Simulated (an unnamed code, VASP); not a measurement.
# In2BiAu4: VASP beside the unnamed code

```
Au In Bi
1.0
    -4.36619    4.36619    4.08880
     4.36619   -4.36619    4.08880
     4.36619    4.36619   -4.08880
Au In Bi
8 4 2
Direct
  0.98644 0.48644 0.80394
  0.48644 0.68250 0.50000
  0.68250 0.18250 0.19606
  0.18250 0.98644 0.50000
  0.51356 0.31750 0.50000
  0.01356 0.51356 0.19606
  0.81750 0.01356 0.50000
  0.31750 0.81750 0.80394
  0.64100 0.14100 0.78200
  0.14100 0.35900 0.50000
  0.35900 0.85900 0.21800
  0.85900 0.64100 0.50000
  0.25000 0.25000 0.00000
  0.75000 0.75000 0.00000
```

Alike in both runs: task single point; functional PBE; k mesh 6 × 6 × 6; occupations fermi-dirac, width 0.0199 eV; no spin polarisation.

|  | VASP | unnamed code |
| --- | --- | --- |
| version | VASP 6.6.1 | unnamed code |
| potentials or method | VASP PAW PBE potentials, release 64 (Au, In_d, Bi_d) | PAW plane waves |
| plane-wave cutoff (eV) | 520 | 420 |
| valence electrons in the cell | 170 | 234 |

```tsv
	VASP	unnamed code	unnamed code less VASP
pressure (GPa)	3.6	3.7	+0.13
traceless stress, the component that is largest in VASP (GPa)	4.69	4.71	+0.020
rms of the force components (eV/Å)	0.100	0.102	+0.0017
```

Atom by atom the forces differ by 0.003 eV/Å (rms over components). The functional is the same, so the differences come from potentials, cutoffs and numerics. VASP's potentials hold 170 valence electrons a cell and the unnamed code's 234, so a difference there can come from the potentials and not from the codes.

Spin-orbit coupling is off throughout.
